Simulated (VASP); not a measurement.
# Si (Fd-3m) in VASP: a series of runs

Si is run at these levels: PBE; tasks: vibrations by perturbation theory.

All numbers are computed with VASP 6.6.1; they aren't measurements. Logs are shortened: lines on timing, memory, paths and dates and some standing lists are left out, and cuts for length are marked.

### Step 1. The cell of the first run

Symmetry: Fd-3m, No. 227, cubic system. Conventional cell: a = 5.320 Å, b = 5.320 Å, c = 5.320 Å, α = 90.00°, β = 90.00°, γ = 90.00°. Si (site symmetry -43m) has 4 Si at 2.30 Å within 3.0 Å.

### Step 2. Vibrations by perturbation theory, PBE

INCAR reads:

```
PREC = Accurate
ENCUT = 500
EDIFF = 1E-8
ISMEAR = 0
SIGMA = 0.01
LREAL = False
LASPH = True
NELM = 120
ALGO = Normal
ISIF = 2
LWAVE = False
LCHARG = False
GGA = PE
NBANDS = 11
IBRION = 8
NSW = 1
GGA_COMPAT = False
```

KPOINTS reads:

```
regular mesh
0
Gamma
  12 12 12
```

POSCAR reads:

```
Si
1.0
    0.0000000000      2.6600660782      2.6600660782
    2.6600660782      0.0000000000      2.6600660782
    2.6600660782      2.6600660782      0.0000000000
Si
2
Direct
    0.0000000000      0.0000000000      0.0000000000
    0.2500000000      0.2500000000      0.2500000000
```

Potentials or basis: VASP PAW PBE potentials, release 64 (Si).

On the command line:

```
cat potpaw_PBE.64/Si/POTCAR > POTCAR
mpirun -np 1 vasp_std > vasp.out
```

OUTCAR:

```text
PREC = Accurate
   ENCUT = 500
   EDIFF = 1E-8
   ISMEAR = 0
   LREAL = False
   LASPH = True
   NELM = 120
   ISIF = 2
   GGA = PE
   IBRION = 8
   NSW = 1

 ion  position               nearest neighbor table
   1  0.000  0.000  0.000-   2 2.30   2 2.30   2 2.30   2 2.30
   2  0.250  0.250  0.250-   1 2.30   1 2.30   1 2.30   1 2.30

  LATTYP: Found a face centered cubic cell.
 ALAT       =     5.3201321564

  Lattice vectors:

 A1 = (   0.0000000000,   2.6600660782,   2.6600660782)
 A2 = (   2.6600660782,   0.0000000000,   2.6600660782)
 A3 = (   2.6600660782,   2.6600660782,   0.0000000000)

Analysis of symmetry for initial positions (statically):
=====================================================================
 Subroutine PRICEL returns:
 Original cell was already a primitive cell.

 Routine SETGRP: Setting up the symmetry group for a
 face centered cubic supercell.

 Subroutine GETGRP returns: Found 48 space group operations
 (whereof 24 operations were pure point group operations)
 out of a pool of 48 trial point group operations.

The static configuration has the point symmetry T_d .
 The point group associated with its full space group is O_h .

Analysis of symmetry for dynamics (positions and initial velocities):
=====================================================================
 Subroutine PRICEL returns:
 Original cell was already a primitive cell.

 Routine SETGRP: Setting up the symmetry group for a
 face centered cubic supercell.

 Subroutine GETGRP returns: Found 48 space group operations
 (whereof 24 operations were pure point group operations)
 out of a pool of 48 trial point group operations.

The dynamic configuration has the point symmetry T_d .
 The point group associated with its full space group is O_h .

 Subroutine INISYM returns: Found 48 space group operations
 (whereof 24 operations are pure point group operations),
 and found     1 'primitive' translations

----------------------------------------------------------------------------------------

                                     Primitive cell

  volume of cell :      37.6450

  direct lattice vectors                    reciprocal lattice vectors
     0.000000000  2.660066078  2.660066078    -0.187965255  0.187965255  0.187965255
     2.660066078  0.000000000  2.660066078     0.187965255 -0.187965255  0.187965255
     2.660066078  2.660066078  0.000000000     0.187965255  0.187965255 -0.187965255

  length of vectors
     3.761901525  3.761901525  3.761901525     0.325565373  0.325565373  0.325565373

  position of ions in fractional coordinates (direct lattice)
     0.000000000  0.000000000  0.000000000
     0.250000000  0.250000000  0.250000000

  ion indices of the primitive-cell ions
   primitive index   ion index
                 1           1
                 2           2

----------------------------------------------------------------------------------------

 KPOINTS: regular mesh

Automatic generation of k-mesh.
 Grid dimensions read from file:
 generate k-points for:   12   12   12

 Generating k-lattice:

  Cartesian coordinates                     Fractional coordinates (reciprocal lattice)
    -0.015663771  0.015663771  0.015663771     0.083333333  0.000000000  0.000000000
     0.015663771 -0.015663771  0.015663771     0.000000000  0.083333333  0.000000000
     0.015663771  0.015663771 -0.015663771     0.000000000  0.000000000  0.083333333

  Length of vectors
     0.027130448  0.027130448  0.027130448

  Shift w.r.t. Gamma in fractional coordinates (k-lattice)
     0.000000000  0.000000000  0.000000000

 Subroutine IBZKPT returns following result:
 ===========================================

 Found     72 irreducible k-points:

 Following reciprocal coordinates:
            Coordinates               Weight
  0.000000  0.000000  0.000000      1.000000
  0.083333  0.000000  0.000000      8.000000
  0.166667  0.000000  0.000000      8.000000
  0.250000  0.000000  0.000000      8.000000
  0.333333  0.000000  0.000000      8.000000
  0.416667  0.000000  0.000000      8.000000
[... 16 lines left out ...]
  0.500000  0.166667  0.000000     24.000000
 -0.416667  0.166667  0.000000     24.000000
 [... further k-points ...]
   k-points           NKPTS =     72   k-points in BZ     NKDIM =     72   number of bands    NBANDS=     11
   number of dos      NEDOS =    301   number of ions     NIONS =      2
   total plane-waves  NPLWV =  21952
   dimension x,y,z NGX =    28 NGY =   28 NGZ =   28
   dimension x,y,z NGXF=    56 NGYF=   56 NGZF=   56
   ions per type =               2
   NGX,Y,Z   is equivalent  to a cutoff of  12.37, 12.37, 12.37 a.u.
   NGXF,Y,Z  is equivalent  to a cutoff of  24.75, 24.75, 24.75 a.u.
 SYSTEM =  unknown system
   PREC   = accura    normal or accurate (medium, high low for compatibility)
   ISTART =      0    job   : 0-new  1-cont  2-samecut
   ICHARG =      2    charge: 1-file 2-atom 10-const
   ISPIN  =      1    spin polarized calculation?
   LNONCOLLINEAR =      F non collinear calculations
   LSORBIT =      F    spin-orbit coupling
   LASPH  =      T    aspherical Exc in radial PAW
   ENCUT  =  500.0 eV  36.75 Ry    6.06 a.u.   6.86  6.86  6.86*2*pi/ulx,y,z
   NELM   =    120;   NELMIN=  2; NELMDL= -5     # of ELM steps
   EDIFF  = 0.1E-07   stopping-criterion for ELM
   LREAL  =      F    real-space projection
   EDIFFG = 0.1E-06   stopping-criterion for IOM
   NSW    =      1    number of steps for IOM
   IBRION =      8    ionic relax: 0-MD 1-quasi-New 2-CG
   NFREE  =      0    steps in history (QN), initial steepest desc. (CG)
   ISIF   =      2    stress and relaxation
   ISYM   =      2    0-nonsym 1-usesym 2-fastsym
   POTIM  = 0.5000    time-step for ionic-motion
   TEBEG  =    0.0;   TEEND  =   0.0 temperature during run
   PSTRESS=    0.0 pullay stress
   NELECT =       8.0000    total number of electrons
   NUPDOWN=      -1.0000    fix difference up-down
   EMIN   =  10.00;   EMAX   =-10.00  energy-range for DOS
   EFERMI =   0.00;   METHOD = LEGACY
   ISMEAR =     0;   SIGMA  =   0.01  broadening in eV -4-tet -1-fermi 0-gaus
   EFERMI_NEDOS =   21; number of points for ismear=-14 and -15
   IALGO  =     38    algorithm
   IMIX   =      4    mixing-type and parameters
     AMIX     =   0.40;   BMIX     =  1.00
     AMIX_MAG =   1.60;   BMIX_MAG =  1.00
  volume/ion in A,a.u.               =      18.82       127.02
  Fermi-wavevector in a.u.,A,eV,Ry     =   0.976943  1.846154 12.985631  0.954417
  Thomas-Fermi vector in A             =   2.107601
   LORBIT       =      0    0 simple, 1 ext, 2 COOP (PROOUT), +10 PAW based schemes
   GGA     = PE    functional components
   LHFCALC =     F    Hartree Fock is set to
   AEXX    =    0.0000 exact exchange contribution
   IVDW    =     0    specifies the selected vdW correction
   LEPSILON=     F    determine dielectric tensor
   LRPA    =     F    only Hartree local field effects (RPA)
 non-spin polarized calculation
 Gauss-broadening in eV      SIGMA  =   0.01
  energy-cutoff  :      500.00
  volume of cell :       37.64
 maximum number of plane-waves:       982
   NGX = 13   NGY = 13   NGZ = 13

--------------------------------------- Ionic step        1  -------------------------------------------

 number of electron       8.0000000 magnetization

 Free energy of the ion-electron system (eV)
  ---------------------------------------------------
  ext. energy  EPLUGINS =         0.00000000
  ---------------------------------------------------
  free energy    TOTEN  =       -10.76721258 eV

  energy without entropy =      -10.76721258  energy(sigma->0) =      -10.76721258

 E-fermi :   6.5599     XC(G=0):  -9.6527

 val. band max:        6.4680901965   @ k =   0.0000   0.0000   0.0000
 cond. band min:       6.9229531901   @ k =   0.4167   0.4167   0.0000
 fundamental gap:      0.4548629936
 Fermi energy:         6.5598748208

 k-point     1 :       0.0000    0.0000    0.0000
  band No.  band energies     occupation
      1      -5.9256      2.00000
      2       6.4681      2.00000
      3       6.4681      2.00000
      4       6.4681      2.00000
      5       9.0565      0.00000
      6       9.0565      0.00000
      7       9.0565      0.00000
      8      10.5692      0.00000
      9      14.2161      0.00000
     10      14.2161      0.00000
     11      14.6793      0.00000
[... 309 lines left out ...]
 k-point    24 :      -0.4167    0.1667    0.0000
  band No.  band energies     occupation
      1      -3.1484      2.00000
      2      -0.5539      2.00000
      3       3.3362      2.00000
      4       4.7913      2.00000
      5       8.6756      0.00000
      6      10.6878      0.00000
      7      10.8966      0.00000
      8      14.6892      0.00000
      9      15.3109      0.00000
     10      15.4012      0.00000
     11      17.9480      0.00000

 [... further k-points ...]
[... 5 lines left out ...]
  --------------------------------------------------------------------------------------
  -------------------------------------------------------------------------------------
  Total        2.0571578      2.0571578      2.0571578      0.0000000     -0.0000000      0.0000000
  in kB       87.5529775     87.5529775     87.5529775      0.0000000     -0.0000000      0.0000000
  external PRESSURE =      87.5529775 kB  Pullay stress =       0.0000000 kB

 VOLUME and BASIS-vectors are now :
 -----------------------------------------------------------------------------
  energy-cutoff  :      500.00
  volume of cell :       37.64
      direct lattice vectors                 reciprocal lattice vectors
     0.000000000  2.660066078  2.660066078    -0.187965255  0.187965255  0.187965255
     2.660066078  0.000000000  2.660066078     0.187965255 -0.187965255  0.187965255
     2.660066078  2.660066078  0.000000000     0.187965255  0.187965255 -0.187965255

 POSITION                                       TOTAL-FORCE (eV/Angst)
 -----------------------------------------------------------------------------------
      0.00000      0.00000      0.00000        -0.000000     -0.000000     -0.000000
      1.33003      1.33003      1.33003         0.000000      0.000000      0.000000
 -----------------------------------------------------------------------------------
    total drift:                                0.000000      0.000000     -0.000000

  FREE ENERGIE OF THE ION-ELECTRON SYSTEM (eV)
  ---------------------------------------------------
  free  energy   TOTEN  =       -10.7672125757 eV

  energy  without entropy=      -10.7672125757  energy(sigma->0) =      -10.76721258

[... ionic steps 2 to 3 ...]

--------------------------------------- Ionic step        4  -------------------------------------------

 Free energy of the ion-electron system (eV)
  ---------------------------------------------------
  ---------------------------------------------------
  free energy    TOTEN  =        -0.01764265 eV

  energy without entropy =       -0.01764265

------------------------ aborting loop because EDIFF is reached ----------------------------------------

 INTERNAL STRAIN TENSOR  FOR ION    1  DIRECTION 1   (eV/Angst):
 -----------------------------------------------------------------------------
    -0.00674  0.00000  0.00000
     0.00000  0.00415 12.53569
     0.00000 12.53569  0.00415

 INTERNAL STRAIN TENSOR FOR ION    2 for displacements in x,y,z  (eV/Angst):
          X           Y           Z          XY          YZ          ZX
  --------------------------------------------------------------------------------
  x    -0.00000     0.00000     0.00000     0.00000   -12.53569     0.00000
  y     0.00000    -0.00000     0.00000     0.00000     0.00000   -12.53569
  z     0.00000     0.00000    -0.00000   -12.53569     0.00000     0.00000

 SECOND DERIVATIVES (NOT SYMMETRIZED)
 ------------------------------------
               1X          1Y          1Z          2X          2Y          2Z
  1X   -15.345333    0.000000    0.000000   15.345333    0.000000    0.000000
  1Y     0.000000  -15.345333    0.000000    0.000000   15.345333    0.000000
  1Z     0.000000    0.000000  -15.345333    0.000000    0.000000   15.345333
  2X    15.345333    0.000000    0.000000  -15.345333    0.000000    0.000000
  2Y     0.000000   15.345333    0.000000    0.000000  -15.345333    0.000000
  2Z     0.000000    0.000000   15.345333    0.000000    0.000000  -15.345333

 Eigenvectors and eigenvalues of the dynamical matrix
 ----------------------------------------------------

   1 f  =   16.342432 THz   102.682526 2PiTHz  545.124839 cm-1    67.586836 meV
             X         Y         Z           dx          dy          dz
      0.000000  0.000000  0.000000     0.000000   -0.707107    0.000000
      1.330033  1.330033  1.330033     0.000000    0.707107    0.000000

   2 f  =   16.342432 THz   102.682526 2PiTHz  545.124839 cm-1    67.586836 meV
             X         Y         Z           dx          dy          dz
      0.000000  0.000000  0.000000    -0.707107    0.000000    0.000000
      1.330033  1.330033  1.330033     0.707107    0.000000    0.000000
[... 11 lines left out ...]
   5 f  =    0.000000 THz     0.000000 2PiTHz    0.000000 cm-1     0.000000 meV
             X         Y         Z           dx          dy          dz
      0.000000  0.000000  0.000000     0.000000    0.707107    0.000000
      1.330033  1.330033  1.330033     0.000000    0.707107    0.000000

   6 f  =    0.000000 THz     0.000000 2PiTHz    0.000000 cm-1     0.000000 meV
             X         Y         Z           dx          dy          dz
      0.000000  0.000000  0.000000     0.000000    0.000000    0.707107
      1.330033  1.330033  1.330033     0.000000    0.000000    0.707107

--------------------------------------------------------------------------------------------------------

 ELASTIC MODULI CONTR FROM IONIC RELAXATION (kBar)
 Direction    XX          YY          ZZ          XY          YZ          ZX
 --------------------------------------------------------------------------------
 XX          -0.0000      0.0000      0.0000      0.0000     -0.0000      0.0000
 YY           0.0000     -0.0000     -0.0000      0.0000      0.0000     -0.0000
 ZZ           0.0000     -0.0000     -0.0000     -0.0000      0.0000      0.0000
 XY           0.0000      0.0000     -0.0000   -435.8365      0.0000      0.0000
 YZ          -0.0000      0.0000      0.0000      0.0000   -435.8365      0.0000
 ZX           0.0000     -0.0000      0.0000      0.0000      0.0000   -435.8365
 --------------------------------------------------------------------------------
```

It took 3.9 min on 1 thread of Intel Xeon 8259CL, shared host; peak memory 0.32 GiB.

Results:

| Quantity | Value |
| --- | --- |
| Highest phonon frequency at Γ | 545 cm⁻¹ |

Phonon frequencies in cm⁻¹ (negative: imaginary):
| q point | frequencies |
| --- | --- |
| (0.000, 0.000, 0.000) | 0 0 0 545 545 545 |

Caveat: the cell stands under pressure or tension, which shifts response properties.

### Step 3. Vibrations by perturbation theory, PBE

This run uses another cell than the first one, of 19.42 Å³/atom.

INCAR reads:

```
SYSTEM = Si
  ALGO = Normal
  EDIFF = 1E-8
  ENCUT = 500
  GGA = PE
  GGA_COMPAT = .False.
  IBRION = 8
  ISIF = 2
  ISMEAR = 0
  LASPH = .True.
  LCHARG = .False.
  LREAL = .False.
  LWAVE = .False.
  NBANDS = 11
  NELM = 120
  NSW = 1
  PREC = Accurate
  SIGMA = 0.01
```

KPOINTS reads:

```
k-points
0
Gamma
  12 12 12
  0 0 0
```

POSCAR reads:

```
Si
1.0
    0.0000000000      2.6880688316      2.6880688316
    2.6880688316      0.0000000000      2.6880688316
    2.6880688316      2.6880688316      0.0000000000
Si
2
Direct
    0.0000000000      0.0000000000      0.0000000000
    0.2500000000      0.2500000000      0.2500000000
```

Potentials or basis: VASP PAW PBE potentials, release 64 (Si).

On the command line:

```
cat potpaw_PBE.64/Si/POTCAR > POTCAR
mpirun -np 1 vasp_std > vasp.out
```

OUTCAR:

```text
SYSTEM = Si
   EDIFF = 1E-8
   ENCUT = 500
   GGA = PE
   IBRION = 8
   ISIF = 2
   ISMEAR = 0
   LASPH = .True.
   LREAL = .False.
   NELM = 120
   NSW = 1
   PREC = Accurate

 ion  position               nearest neighbor table
   1  0.000  0.000  0.000-   2 2.33   2 2.33   2 2.33   2 2.33
   2  0.250  0.250  0.250-   1 2.33   1 2.33   1 2.33   1 2.33

  LATTYP: Found a face centered cubic cell.
 ALAT       =     5.3761376632
[... 589 lines left out ...]
 ------------------------------------
               1X          1Y          1Z          2X          2Y          2Z
  1X   -14.426268    0.000000    0.000000   14.426268    0.000000    0.000000
  1Y     0.000000  -14.426268    0.000000    0.000000   14.426268    0.000000
  1Z     0.000000    0.000000  -14.426268    0.000000    0.000000   14.426268
  2X    14.426268    0.000000    0.000000  -14.426268    0.000000    0.000000
  2Y     0.000000   14.426268    0.000000    0.000000  -14.426268    0.000000
  2Z     0.000000    0.000000   14.426268    0.000000    0.000000  -14.426268

 Eigenvectors and eigenvalues of the dynamical matrix
 ----------------------------------------------------

   1 f  =   15.845484 THz    99.560113 2PiTHz  528.548459 cm-1    65.531627 meV
             X         Y         Z           dx          dy          dz
      0.000000  0.000000  0.000000     0.000000   -0.707107    0.000000
      1.344034  1.344034  1.344034     0.000000    0.707107    0.000000
[... 21 lines left out ...]
   6 f  =    0.000000 THz     0.000000 2PiTHz    0.000000 cm-1     0.000000 meV
             X         Y         Z           dx          dy          dz
      0.000000  0.000000  0.000000     0.000000    0.000000    0.707107
      1.344034  1.344034  1.344034     0.000000    0.000000    0.707107

--------------------------------------------------------------------------------------------------------

 ELASTIC MODULI CONTR FROM IONIC RELAXATION (kBar)
 Direction    XX          YY          ZZ          XY          YZ          ZX
 --------------------------------------------------------------------------------
 XX           0.0000      0.0000      0.0000      0.0000      0.0000      0.0000
 YY           0.0000      0.0000      0.0000      0.0000      0.0000      0.0000
 ZZ           0.0000      0.0000      0.0000      0.0000      0.0000      0.0000
 XY           0.0000      0.0000      0.0000   -346.7457      0.0000      0.0000
 YZ           0.0000      0.0000      0.0000      0.0000   -346.7457      0.0000
 ZX           0.0000      0.0000      0.0000      0.0000      0.0000   -346.7457
 --------------------------------------------------------------------------------
```

OSZICAR:

```text
N       E                     dE             d eps       ncg     rms          rms(c)
DAV:   1     0.607251178119E+01    0.60725E+01   -0.32199E+03  1584   0.552E+02
DAV:   2    -0.105464769084E+02   -0.16619E+02   -0.15942E+02  2153   0.834E+01
DAV:   3    -0.110139102591E+02   -0.46743E+00   -0.46651E+00  2028   0.119E+01
DAV:   4    -0.110171693463E+02   -0.32591E-02   -0.32587E-02  1849   0.126E+00
[... 23 lines left out ...]
RMM:   6    -0.175298375720E-01   -0.40252E-06    0.25381E-06 10559   0.966E-04    0.141E-03
RMM:   7    -0.175289369150E-01    0.90066E-06    0.24335E-07 10357   0.682E-04    0.616E-05
RMM:   8    -0.175290424561E-01   -0.10554E-06    0.39850E-08 10870   0.890E-05    0.381E-05
RMM:   9    -0.175289804750E-01    0.61981E-07   -0.33685E-09 10591   0.557E-05    0.719E-06
RMM:  10    -0.175289727121E-01    0.77629E-08   -0.36578E-08 11129   0.150E-05    0.665E-06
 Linear response finished
```

Run time: 3.8 min. Hardware: 1 thread of Intel Xeon 8259CL, shared host; peak memory 0.32 GiB.

Results:

```
Highest phonon frequency at Γ : 529 cm⁻¹
```

Phonon frequencies in cm⁻¹ (negative: imaginary):
| q point | frequencies |
| --- | --- |
| (0.000, 0.000, 0.000) | 0 0 0 529 529 529 |

Caveat: the cell stands under pressure or tension, which shifts response properties.

[end of part 1 of 2]
